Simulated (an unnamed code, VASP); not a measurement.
One calculation of S, two programs

```xyz
6
Lattice="5.3830 3.1079 1.4083 -5.3830 3.1079 1.4083 0.0000 -6.2158 1.4083" Properties=species:S:1:pos:R:3 pbc="T T T"
S     1.2569    1.3752    1.6646
S    -1.8195    0.4009    1.6646
S     0.5625   -1.7762    1.6646
S    -1.2569   -1.3752    2.5603
S     1.8195   -0.4009    2.5603
S    -0.5625    1.7762    2.5603
```

Alike in both runs: task relaxation of cell and atoms; functional RPBE; k mesh 5 × 5 × 5; occupations fermi-dirac, width 0.05 eV; no spin polarisation.

|  | VASP | unnamed code |
| --- | --- | --- |
| version | VASP 6.6.1 | unnamed code |
| potentials or method | VASP PAW PBE potentials, release 64 (S) | plane waves (420 eV) with PAW, scalar-relativistic |
| plane-wave cutoff (eV) | 600 | 420 |
| valence electrons in the cell | 36 | 36 |

```csv
,VASP,unnamed code,unnamed code less VASP
relaxed volume (Å³/atom),42.49,46.85,+4.354
relaxed length of the cell vector where the two differ most in proportion (Å),7.366,7.569,+0.2025
```

VASP's potentials were made for PBE, not for RPBE. One of these differences is far larger than is usual between the two programs; its cause wasn't traced.

Noted on VASP's run: the volume moved by over 15 %.

Run times:

|  | VASP | unnamed code |
| --- | --- | --- |
| wall time | not given | 34 s |
| run on | 1 core | 2 threads |
| processor | Intel Xeon 6975P-C (Granite Rapids) | Intel Xeon 6975P-C (Granite Rapids) |
| launch command | `mpirun -np 1 vasp_std > vasp.out` | not recorded |

Each time is that of a single run on a host shared with other jobs, which can slow it. The unnamed code's time covers its whole relaxation, of 24 steps. The unnamed code was a development build.
